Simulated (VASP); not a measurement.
Runs of VASP 6.6.1 on Au. The structure is that of space group R-3m (No. 166), or close to it. The cells are those of the table. 

| cell | gap on the mesh (eV) | pressure (GPa) |
| --- | --- | --- |
| a = 2.646 Å, angles 95.9°, 1 atom | none | (a) |
| a = 2.697 Å, angles 101.6°, 1 atom | none | 7.1 |
| a = 3.463 Å, angles 117.0°, 1 atom | none | 213.5 |
| a = 3.128 Å, angles 114.3°, 1 atom | none | 38.4 |

Alike in all rows: task single point; level r2SCAN; potentials or basis VASP PAW PBE potentials, release 64 (Au); no spin polarisation; k mesh 22 × 22 × 22; cutoff (eV) 520; smearing gaussian 0.15 eV.

Problem. Estimate the missing entries.

Solution. (a) 14.3.

Caveats: the cell stands under pressure; the PAW data sets were made with another functional, which shifts forces and pressure a little; spin-orbit coupling is left out, which moves the levels of the heavy elements; atoms lie so close that the PAW spheres overlap strongly, which falsifies energies and pressures (at least some runs).

A k mesh can miss the band edges, and the runs leave out spin-orbit coupling on Au.

A gap of «none» marks levels without a gap at the run's occupations.

Timing: 4 timed runs behind this (r2SCAN single point) took 5.5 to 26 min of wall time each, on one MPI rank of Intel Xeon 8259CL. Launch command: `mpirun -np 1 vasp_std > vasp.out`. The hosts were shared with other jobs.
